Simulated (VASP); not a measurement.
A run of VASP 6.6.1 is set up as follows.

INCAR

```
SYSTEM = HC19O
PREC = Accurate
ENCUT = 520
EDIFF = 1E-6
ISMEAR = 0
SIGMA = 0.02
LREAL = Auto
LASPH = .TRUE.
NELM = 150
ALGO = Normal
ISIF = 2
LWAVE = .FALSE.
LCHARG = .FALSE.
ISPIN = 2
MAGMOM = 0 0 0 0 0 0 0 0 0 0 0 0 0 0 0 0 0 0 1 0 0
LORBIT = 11
GGA = PE
IBRION = 2
NSW = 80
EDIFFG = -0.03
```

KPOINTS

```
Automatic mesh
0
G
  2 2 1
  0 0 0
```

File POSCAR:

```
HC19O
1.0
    7.3980000000      0.0000000000      0.0000000000
   -3.6990000000      6.4068560000      0.0000000000
    0.0000000000      0.0000000000     13.0000000000
C H O
19 1 1
Direct
    0.0000000000      0.0000000000      0.0769231000
    0.2222222000      0.1111111000      0.0769231000
    0.0000000000      0.3333333000      0.0769231000
    0.2222222000      0.4444444000      0.0769231000
    0.0000000000      0.6666667000      0.0769231000
    0.2222222000      0.7777778000      0.0769231000
    0.3333333000      0.0000000000      0.0769231000
    0.5555556000      0.1111111000      0.0769231000
    0.3333333000      0.3333333000      0.0769231000
    0.5555556000      0.4444444000      0.0769231000
    0.3333333000      0.6666667000      0.0769231000
    0.5555556000      0.7777778000      0.0769231000
    0.6666667000      0.0000000000      0.0769231000
    0.8888889000      0.1111111000      0.0769231000
    0.6666667000      0.3333333000      0.0769231000
    0.8888889000      0.4444444000      0.0769231000
    0.6666667000      0.6666667000      0.0769231000
    0.8888889000      0.7777778000      0.0769231000
    0.0438225000      0.4132323000      0.1892308000
    0.0881614000      0.5579394000      0.2315385000
    0.0088180000      0.2989899000      0.2623077000
```

Potentials or basis: VASP PAW PBE potentials, release 64 (C, H, O).

Launch:

```sh
$ cat potpaw_PBE.64/C/POTCAR potpaw_PBE.64/H/POTCAR potpaw_PBE.64/O/POTCAR > POTCAR
$ mpirun -np 4 vasp_std > vasp.out
```

Q: What does it give for the net moment?

A: 0.00 μB per cell.

Q: What does it give for the energy gained by relaxing?

A: 91.8 meV/atom.

Step by step:
```tsv
step	energy change (eV)	largest force (eV/Å)	pressure (GPa)
1	0.0000	6.5127	1.92
3	-1.0135	3.9193	1.91
5	-1.5187	2.8764	0.89
7	-1.6301	1.7608	1.03
9	-1.6978	0.9297	0.79
11	-1.7547	0.7881	0.89
13	-1.8080	1.2797	0.80
15	-1.8395	0.8532	0.87
17	-1.8527	0.3718	0.73
19	-1.8694	0.4188	0.75
21	-1.8829	0.2941	0.77
23	-1.8941	0.5958	0.85
25	-1.9013	0.5156	0.76
27	-1.9087	0.2536	0.75
29	-1.9149	0.1991	0.72
31	-1.9168	0.1982	0.70
33	-1.9177	0.2033	0.73
35	-1.9190	0.1331	0.71
37	-1.9202	0.1037	0.68
39	-1.9211	0.1444	0.68
41	-1.9216	0.1487	0.67
43	-1.9221	0.0941	0.69
45	-1.9228	0.0942	0.69
47	-1.9235	0.0680	0.68
49	-1.9241	0.0792	0.67
51	-1.9248	0.0836	0.67
53	-1.9257	0.0984	0.67
55	-1.9261	0.1520	0.69
57	-1.9265	0.0709	0.68
59	-1.9272	0.0700	0.68
61	-1.9273	0.0558	0.68
63	-1.9275	0.0473	0.68
65	-1.9277	0.0231	0.69
```

Caveat: the k points lie up to 0.49 Å⁻¹ apart; there is no dipole correction, which matters where the two faces differ.

Timing: the PBE relaxation behind this (21 atoms in its input) took 41 min of wall time on 4 MPI ranks of Intel Xeon 6975P-C (Granite Rapids). The host was shared with other jobs.
